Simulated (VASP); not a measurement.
Write the native input for VASP 6.6.1 that does the following.

| Quantity | Value |
| --- | --- |
| Task | single point |
| Functional | PBE |
| Potentials or basis | VASP PAW PBE potentials, release 64 (Sb, S) |
| Cutoff | 520 eV |
| k mesh | 4 × 4 × 4 |
| Occupations | gaussian, width 0.15 eV |
| Spin | no spin polarisation |
| Dipole correction | no |
| Further INCAR settings | ALGO = Normal; EDIFF = 1e-06; NBANDS = 29 |

The structure of Sb2S5 lies in POSCAR:

```
Sb2S5
1.0
    1.9347586835      1.1170334448     15.1406413967
   -1.9347586835      1.1170334448     15.1406413967
    0.0000000000     -2.2340668954     15.1406413962
Sb S
2 5
Direct
    0.3738128289      0.3738128289      0.3738128289
    0.6261871711      0.6261871711      0.6261871711
    0.7390552770      0.7390552770      0.7390552770
    0.2609447230      0.2609447230      0.2609447230
    0.0000000000      0.0000000000      0.0000000000
    0.4790319629      0.4790319629      0.4790319629
    0.5209680371      0.5209680371      0.5209680371
```

One way to write it, as run:

INCAR

```
PREC = Accurate ; ENCUT = 520
EDIFF = 1E-6 ; ISMEAR = 0
SIGMA = 0.15 ; LREAL = F
LASPH = T ; NELM = 100
ALGO = Normal ; ISIF = 2
LWAVE = F ; LCHARG = F
GGA = PE ; NBANDS = 29
```

KPOINTS

```
regular mesh
0
Gamma
  4 4 4
```

Potentials or basis: VASP PAW PBE potentials, release 64 (Sb, S).

The run is started by

```console
$ cat potpaw_PBE.64/Sb/POTCAR potpaw_PBE.64/S/POTCAR > POTCAR
$ mpirun -np 1 vasp_std > vasp.out
```

It gave:

| Item | Value |
| --- | --- |
| Pressure | -0.3 GPa |
| Largest force | 0.232 eV/Å |
| Band gap on the k mesh | zero (bands 20 and 21 overlap by 0.21 eV) |

Caveat: the k points lie up to 0.47 Å⁻¹ apart; semilocal functionals underestimate gaps, and a narrow one can read as zero; spin-orbit coupling is left out, which moves the levels of the heavy elements.

It took 40 min on 1 thread of Intel Xeon 8259CL, with other jobs on the host, peak memory 2.5 GiB.
